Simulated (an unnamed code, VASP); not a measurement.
SiGe3Ru: VASP beside the unnamed code

```
CELL_PARAMETERS angstrom
3.92073 0.00000 0.00000
0.00000 3.92073 0.00000
0.00000 0.00000 6.60953
ATOMIC_POSITIONS crystal
Si 0.00000 0.00000 0.16431
Ge 0.00000 0.50000 0.45218
Ge 0.50000 0.00000 0.45218
Ge 0.50000 0.50000 0.03616
Ru 0.50000 0.50000 0.66777
```

Change from the starting cell: species swapped into the PrBPt3 type (P4mm, No. 99).

Alike in both runs: functional PBE; k mesh 10 × 10 × 8; occupations gaussian, width 0.1 eV; no spin polarisation.

The unnamed code relaxed the structure, and its values are those at the end. VASP's run is a single point on that final structure, the one shown.

```csv
,VASP,unnamed code
version,VASP 6.6.1,unnamed code
potentials or method,"VASP PAW PBE potentials, release 64 (Si, Ge_d, Ru_pv)","scalar-relativistic, plane waves, PAW"
plane-wave cutoff (eV),520,420
valence electrons in the cell,60,62
```

|  | VASP | unnamed code | unnamed code less VASP |
| --- | --- | --- | --- |
| gap on the k mesh at the Fermi level (eV) | none | none | - |
| pressure (GPa) | 0.1 | 0.0 | -0.10 |
| rms of the force components (eV/Å) | 0.011 | 0.002 | -0.0095 |

A gap of «none» marks a metal or a gap that the smearing closes. The functional is the same, so the differences come from potentials, cutoffs and numerics. VASP's potentials hold 60 valence electrons a cell and the unnamed code's 62, so a difference there can come from the potentials and not from the codes.

Run times:

- unnamed code: 18 min of wall time on 1 thread of an Intel Xeon at 2.5 GHz (Skylake/Cascade Lake), started by `dft run input.yaml --threads 1 --pin off --max-ram 2560MiB --backend cpu --events-out ev --progress --plain --runs-dir out`.

Each time is that of a single run on a host shared with other jobs, which can slow it. The unnamed code's time covers its whole relaxation, of 13 steps. The unnamed code was a development build.
